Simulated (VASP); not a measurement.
# ZrInSe (P4/nmm) in VASP: single point with PBE+D3(BJ)

Aim: the single point of ZrInSe with PBE+D3(BJ).

Program: VASP 6.6.1. These are calculated values, not measurements. Logs are shortened: lines on timing, memory, paths and dates and some standing lists are left out, and cuts for length are marked.

**1. The cell of the first run**

Symmetry: P4/nmm, No. 129, tetragonal system. The conventional cell has a = 3.843 Å, b = 3.843 Å, c = 8.582 Å, α = 90.00°, β = 90.00°, γ = 90.00°. Within 3.6 Å of In (site symmetry -4m2) lie 4 In at 2.72 Å and 4 Zr at 3.00 Å. Zr (site symmetry 4mm) has 5 Se at 2.89 to 3.00 Å and 4 In at 3.00 Å and 4 Zr at 3.84 Å within 3.9 Å. Se (site symmetry 4mm) has 5 Zr at 2.89 to 3.00 Å and 8 Se at 3.39 to 3.84 Å and 4 In at 3.80 Å within 3.9 Å.

**2. Single point, PBE+D3(BJ)**

Input file INCAR:

```
PREC = Accurate
ENCUT = 500
EDIFF = 1E-6
ISMEAR = -1
SIGMA = 0.0996
LREAL = False
LASPH = True
NELM = 120
ALGO = Normal
ISIF = 2
LWAVE = False
LCHARG = False
GGA = PE
IVDW = 12
NBANDS = 40
GGA_COMPAT = False
```

Input file KPOINTS:

```
Automatic mesh
0
Gamma
  5 5 2
```

Input file POSCAR:

```
ZrInSe
1.0
    3.8433100000      0.0000000000      0.0000000000
    0.0000000000      3.8433100000      0.0000000000
    0.0000000000      0.0000000000      8.5823500000
In Zr Se
2 2 2
Direct
    0.0000000000      0.0000000000      0.0000000000
    0.5000000000      0.5000000000      0.0000000000
    0.0000000000      0.5000000000      0.2680000000
    0.5000000000      0.0000000000      0.7320000000
    0.0000000000      0.5000000000      0.6180000000
    0.5000000000      0.0000000000      0.3820000000
```

Potentials or basis: VASP PAW PBE potentials, release 64 (In_d, Zr_sv, Se).

On the command line:

```bash
$ cat potpaw_PBE.64/In_d/POTCAR potpaw_PBE.64/Zr_sv/POTCAR potpaw_PBE.64/Se/POTCAR > POTCAR
$ mpirun -np 1 vasp_std > vasp.out
```

OUTCAR:

```text
PREC = Accurate
   ENCUT = 500
   EDIFF = 1E-6
   ISMEAR = -1
   LREAL = False
   LASPH = True
   NELM = 120
   ISIF = 2
   GGA = PE
   IVDW = 12
 IVDW          = 12

 ion  position               nearest neighbor table
   1  0.000  0.000  0.000-   2 2.72   2 2.72   2 2.72   2 2.72   3 3.00   4 3.00   4 3.00   3 3.00

   2  0.500  0.500  0.000-   1 2.72   1 2.72   1 2.72   1 2.72   4 3.00   4 3.00   3 3.00   3 3.00

   3  0.000  0.500  0.268-   6 2.89   6 2.89   6 2.89   6 2.89   2 3.00   2 3.00   1 3.00   1 3.00
                             5 3.00
   4  0.500  0.000  0.732-   5 2.89   5 2.89   5 2.89   5 2.89   2 3.00   1 3.00   1 3.00   2 3.00
                             6 3.00
   5  0.000  0.500  0.618-   4 2.89   4 2.89   4 2.89   4 2.89   3 3.00
   6  0.500  0.000  0.382-   3 2.89   3 2.89   3 2.89   3 2.89   4 3.00

  LATTYP: Found a simple tetragonal cell.
 ALAT       =     3.8433100000
 C/A-ratio  =     2.2330621261

  Lattice vectors:

 A1 = (   3.8433100000,   0.0000000000,   0.0000000000)
 A2 = (   0.0000000000,   3.8433100000,   0.0000000000)
 A3 = (   0.0000000000,   0.0000000000,   8.5823500000)

Analysis of symmetry for initial positions (statically):
=====================================================================
 Subroutine PRICEL returns:
 Original cell was already a primitive cell.

 Routine SETGRP: Setting up the symmetry group for a
 simple tetragonal supercell.

 Subroutine GETGRP returns: Found 16 space group operations
 (whereof  8 operations were pure point group operations)
 out of a pool of 16 trial point group operations.

The static configuration has the point symmetry D_2d.
 The point group associated with its full space group is D_4h.

Analysis of symmetry for dynamics (positions and initial velocities):
=====================================================================
 Subroutine PRICEL returns:
 Original cell was already a primitive cell.

 Routine SETGRP: Setting up the symmetry group for a
 simple tetragonal supercell.

 Subroutine GETGRP returns: Found 16 space group operations
 (whereof  8 operations were pure point group operations)
 out of a pool of 16 trial point group operations.

The dynamic configuration has the point symmetry D_2d.
 The point group associated with its full space group is D_4h.

 Subroutine INISYM returns: Found 16 space group operations
 (whereof  8 operations are pure point group operations),
 and found     1 'primitive' translations

----------------------------------------------------------------------------------------

                                     Primitive cell

  volume of cell :     126.7702

  direct lattice vectors                    reciprocal lattice vectors
     3.843310000  0.000000000  0.000000000     0.260192386  0.000000000  0.000000000
     0.000000000  3.843310000  0.000000000     0.000000000  0.260192386  0.000000000
     0.000000000  0.000000000  8.582350000     0.000000000  0.000000000  0.116518203

  length of vectors
     3.843310000  3.843310000  8.582350000     0.260192386  0.260192386  0.116518203

  position of ions in fractional coordinates (direct lattice)
     0.000000000  0.000000000  0.000000000
     0.500000000  0.500000000  0.000000000
     0.000000000  0.500000000  0.268000000
     0.500000000  0.000000000  0.732000000
     0.000000000  0.500000000  0.618000000
     0.500000000  0.000000000  0.382000000

  ion indices of the primitive-cell ions
   primitive index   ion index
                 1           1
                 2           2
                 3           3
                 4           4
                 5           5
                 6           6

----------------------------------------------------------------------------------------

 KPOINTS: Automatic mesh

Automatic generation of k-mesh.
 Grid dimensions read from file:
 generate k-points for:    5    5    2

 Generating k-lattice:

  Cartesian coordinates                     Fractional coordinates (reciprocal lattice)
     0.052038477  0.000000000  0.000000000     0.200000000  0.000000000  0.000000000
     0.000000000  0.052038477  0.000000000     0.000000000  0.200000000  0.000000000
     0.000000000  0.000000000  0.058259102     0.000000000  0.000000000  0.500000000

  Length of vectors
     0.052038477  0.052038477  0.058259102

  Shift w.r.t. Gamma in fractional coordinates (k-lattice)
     0.000000000  0.000000000  0.000000000

 Subroutine IBZKPT returns following result:
 ===========================================

 Found     12 irreducible k-points:

 Following reciprocal coordinates:
            Coordinates               Weight
  0.000000  0.000000  0.000000      1.000000
  0.200000  0.000000  0.000000      4.000000
  0.400000  0.000000  0.000000      4.000000
  0.200000  0.200000  0.000000      4.000000
  0.400000  0.200000  0.000000      8.000000
  0.400000  0.400000  0.000000      4.000000
  0.000000  0.000000  0.500000      1.000000
  0.200000  0.000000  0.500000      4.000000
  0.400000  0.000000  0.500000      4.000000
  0.200000  0.200000  0.500000      4.000000
  0.400000  0.200000  0.500000      8.000000
  0.400000  0.400000  0.500000      4.000000
   k-points           NKPTS =     12   k-points in BZ     NKDIM =     12   number of bands    NBANDS=     40
   number of dos      NEDOS =    301   number of ions     NIONS =      6
   total plane-waves  NPLWV =  50176
   dimension x,y,z NGX =    28 NGY =   28 NGZ =   64
   dimension x,y,z NGXF=    56 NGYF=   56 NGZF=  128
   ions per type =               2   2   2
   NGX,Y,Z   is equivalent  to a cutoff of  12.11, 12.11, 12.40 a.u.
   NGXF,Y,Z  is equivalent  to a cutoff of  24.22, 24.22, 24.79 a.u.
 SYSTEM =  unknown system
   PREC   = accura    normal or accurate (medium, high low for compatibility)
   ISTART =      0    job   : 0-new  1-cont  2-samecut
   ICHARG =      2    charge: 1-file 2-atom 10-const
   ISPIN  =      1    spin polarized calculation?
   LNONCOLLINEAR =      F non collinear calculations
   LSORBIT =      F    spin-orbit coupling
   LASPH  =      T    aspherical Exc in radial PAW
   ENCUT  =  500.0 eV  36.75 Ry    6.06 a.u.   7.01  7.01 15.65*2*pi/ulx,y,z
   NELM   =    120;   NELMIN=  2; NELMDL= -5     # of ELM steps
   EDIFF  = 0.1E-05   stopping-criterion for ELM
   LREAL  =      F    real-space projection
   EDIFFG = 0.1E-04   stopping-criterion for IOM
   NSW    =      0    number of steps for IOM
   IBRION =     -1    ionic relax: 0-MD 1-quasi-New 2-CG
   NFREE  =      0    steps in history (QN), initial steepest desc. (CG)
   ISIF   =      2    stress and relaxation
   ISYM   =      2    0-nonsym 1-usesym 2-fastsym
   POTIM  = 0.5000    time-step for ionic-motion
   TEBEG  =    0.0;   TEEND  =   0.0 temperature during run
   PSTRESS=    0.0 pullay stress
   NELECT =      62.0000    total number of electrons
   NUPDOWN=      -1.0000    fix difference up-down
   EMIN   =  10.00;   EMAX   =-10.00  energy-range for DOS
   EFERMI =   0.00;   METHOD = LEGACY
   ISMEAR =    -1;   SIGMA  =   0.10  broadening in eV -4-tet -1-fermi 0-gaus
   EFERMI_NEDOS =   21; number of points for ismear=-14 and -15
   IALGO  =     38    algorithm
   IMIX   =      4    mixing-type and parameters
     AMIX     =   0.40;   BMIX     =  1.00
     AMIX_MAG =   1.60;   BMIX_MAG =  1.00
  volume/ion in A,a.u.               =      21.13       142.58
  Fermi-wavevector in a.u.,A,eV,Ry     =   1.289832  2.437428 22.635547  1.663666
  Thomas-Fermi vector in A             =   2.421700
   LORBIT       =      0    0 simple, 1 ext, 2 COOP (PROOUT), +10 PAW based schemes
   GGA     = PE    functional components
   LHFCALC =     F    Hartree Fock is set to
   AEXX    =    0.0000 exact exchange contribution
   IVDW    =    12    specifies the selected vdW correction
   LEPSILON=     F    determine dielectric tensor
   LRPA    =     F    only Hartree local field effects (RPA)
 non-spin polarized calculation
  energy-cutoff  :      500.00
  volume of cell :      126.77
 maximum number of plane-waves:      3238
   NGX = 15   NGY = 15   NGZ = 31

 number of electron      61.9999993 magnetization

 Free energy of the ion-electron system (eV)
  ---------------------------------------------------
  ext. energy  EPLUGINS =         0.00000000
  ---------------------------------------------------
  free energy    TOTEN  =       -33.14682090 eV

  energy without entropy =      -33.06499069  energy(sigma->0) =      -33.10590580

 E-fermi :   8.3512     XC(G=0): -11.0028

 val. band max:        8.2039576929   @ k =   0.4000   0.0000   0.0000
 cond. band min:       8.4755306970   @ k =   0.0000   0.0000   0.0000
 fundamental gap:      0.2715730041
 Fermi energy:         8.3511809084

 k-point     1 :       0.0000    0.0000    0.0000
  band No.  band energies     occupation
      1     -40.9433      2.00000
      2     -40.9427      2.00000
      3     -18.9846      2.00000
      4     -18.9619      2.00000
      5     -18.9377      2.00000
      6     -18.9377      2.00000
[... 32 lines left out ...]
     39      11.9262      0.00000
     40      12.8621      0.00000

 k-point     2 :       0.2000    0.0000    0.0000
  band No.  band energies     occupation
      1     -40.9416      2.00000
      2     -40.9411      2.00000
      3     -18.9813      2.00000
      4     -18.9733      2.00000
      5     -18.9698      2.00000
      6     -18.9601      2.00000
[... 32 lines left out ...]
     39      11.8517      0.00000
     40      12.8888      0.00000

 k-point     3 :       0.4000    0.0000    0.0000
  band No.  band energies     occupation
      1     -40.9388      2.00000
      2     -40.9387      2.00000
      3     -19.0307      2.00000
      4     -19.0305      2.00000
      5     -18.9658      2.00000
      6     -18.9592      2.00000
[... 32 lines left out ...]
     39      11.8834      0.00000
     40      12.3436      0.00000

 k-point     4 :       0.2000    0.2000    0.0000
  band No.  band energies     occupation
      1     -40.9400      2.00000
      2     -40.9396      2.00000
      3     -18.9780      2.00000
      4     -18.9696      2.00000
      5     -18.9670      2.00000
      6     -18.9662      2.00000
[... 32 lines left out ...]
     39      11.7439      0.00000
     40      12.2628      0.00000

 k-point     5 :       0.4000    0.2000    0.0000
  band No.  band energies     occupation
      1     -40.9372      2.00000
      2     -40.9371      2.00000
      3     -19.0240      2.00000
      4     -19.0236      2.00000
      5     -18.9629      2.00000
      6     -18.9602      2.00000
[... 32 lines left out ...]
     39      11.6995      0.00000
     40      12.3405      0.00000

 k-point     6 :       0.4000    0.4000    0.0000
  band No.  band energies     occupation
      1     -40.9346      2.00000
      2     -40.9346      2.00000
      3     -19.0163      2.00000
      4     -19.0144      2.00000
      5     -19.0106      2.00000
      6     -19.0087      2.00000
[... 32 lines left out ...]
     39      11.9953      0.00000
     40      12.4347      0.00000

 k-point     7 :       0.0000    0.0000    0.5000
  band No.  band energies     occupation
      1     -40.9431      2.00000
      2     -40.9429      2.00000
      3     -18.9787      2.00000
      4     -18.9679      2.00000
      5     -18.9386      2.00000
      6     -18.9386      2.00000
[... 32 lines left out ...]
     39      12.3855      0.00000
     40      12.4509      0.00000

 k-point     8 :       0.2000    0.0000    0.5000
  band No.  band energies     occupation
      1     -40.9415      2.00000
      2     -40.9413      2.00000
      3     -18.9793      2.00000
      4     -18.9744      2.00000
      5     -18.9662      2.00000
      6     -18.9647      2.00000
[... 32 lines left out ...]
     39      12.0652      0.00000
     40      12.2933      0.00000

 k-point     9 :       0.4000    0.0000    0.5000
  band No.  band energies     occupation
      1     -40.9388      2.00000
      2     -40.9387      2.00000
      3     -19.0310      2.00000
      4     -19.0308      2.00000
      5     -18.9636      2.00000
      6     -18.9608      2.00000
[... 32 lines left out ...]
     39      11.6171      0.00000
     40      13.0982      0.00000

 k-point    10 :       0.2000    0.2000    0.5000
  band No.  band energies     occupation
      1     -40.9398      2.00000
      2     -40.9397      2.00000
      3     -18.9767      2.00000
      4     -18.9716      2.00000
      5     -18.9666      2.00000
      6     -18.9646      2.00000
[... 32 lines left out ...]
     39      11.8886      0.00000
     40      11.9294      0.00000

 k-point    11 :       0.4000    0.2000    0.5000
  band No.  band energies     occupation
      1     -40.9372      2.00000
      2     -40.9371      2.00000
      3     -19.0241      2.00000
      4     -19.0238      2.00000
      5     -18.9622      2.00000
      6     -18.9604      2.00000
[... 32 lines left out ...]
     39      12.2509      0.00000
     40      12.6079      0.00000

 k-point    12 :       0.4000    0.4000    0.5000
  band No.  band energies     occupation
      1     -40.9346      2.00000
      2     -40.9346      2.00000
      3     -19.0137      2.00000
      4     -19.0134      2.00000
      5     -19.0119      2.00000
      6     -19.0113      2.00000
[... 32 lines left out ...]
     39      12.1557      0.00000
     40      12.6832      0.00000

------------------------ aborting loop because EDIFF is reached ----------------------------------------

 Edisp (eV)   -2.83627

 E8    (eV) :    -1.3576

  FORCE on cell =-STRESS in cart. coord.  units (eV):
  Direction    XX          YY          ZZ          XY          YZ          ZX
  --------------------------------------------------------------------------------------
  -------------------------------------------------------------------------------------
  Total       0.94013     0.94013     2.14244     0.00000     0.00000     0.00000
  in kB      11.88175    11.88175    27.07712     0.00000     0.00000     0.00000
  external pressure =       16.95 kB  Pullay stress =        0.00 kB

 VOLUME and BASIS-vectors are now :
 -----------------------------------------------------------------------------
  energy-cutoff  :      500.00
  volume of cell :      126.77
      direct lattice vectors                 reciprocal lattice vectors
     3.843310000  0.000000000  0.000000000     0.260192386  0.000000000  0.000000000
     0.000000000  3.843310000  0.000000000     0.000000000  0.260192386  0.000000000
     0.000000000  0.000000000  8.582350000     0.000000000  0.000000000  0.116518203

 POSITION                                       TOTAL-FORCE (eV/Angst)
 -----------------------------------------------------------------------------------
      0.00000      0.00000      0.00000         0.000000     -0.000000      0.000000
      1.92165      1.92165      0.00000        -0.000000      0.000000      0.000000
      0.00000      1.92165      2.30007         0.000000     -0.000000      2.221508
      1.92165      0.00000      6.28228         0.000000     -0.000000     -2.221508
      0.00000      1.92165      5.30389         0.000000      0.000000      0.291073
      1.92165      0.00000      3.27846         0.000000     -0.000000     -0.291073
 -----------------------------------------------------------------------------------
    total drift:                                0.000000      0.000000      0.000000

  FREE ENERGIE OF THE ION-ELECTRON SYSTEM (eV)
  ---------------------------------------------------
  free  energy   TOTEN  =       -35.9830911137 eV

  energy  without entropy=      -35.9012609062  energy(sigma->0) =      -35.94217601
```

Wall time 86 s (1 thread of Intel Xeon 8481C, shared host); peak memory 0.24 GiB.

What came out:

```
Free energy                : -35.9831 eV
Pressure                   : 1.7 GPa
Largest force              : 2.222 eV/Å
Band gap on the k mesh     : zero (bands 31 and 32 overlap by 1.45 eV)
Dispersion energy per atom : -0.473 eV
```

Forces in eV/Å, atoms in the order of the input:
```
In   0.000  0.000  0.000
In   0.000  0.000  0.000
Zr   0.000  0.000  2.222
Zr   0.000  0.000 -2.222
Se   0.000  0.000  0.291
Se   0.000  0.000 -0.291
```

Caveat: the k points lie up to 0.37 Å⁻¹ apart, too coarse for converged energies and pressures of a metal; three body term missing; spin-orbit coupling is left out, which moves the levels of the heavy elements; forces of over 1 eV/Å act on the atoms, so gaps and moduli don't describe the material at rest.

The gap in the log of VASP goes by the Fermi energy; the results here count the filled bands.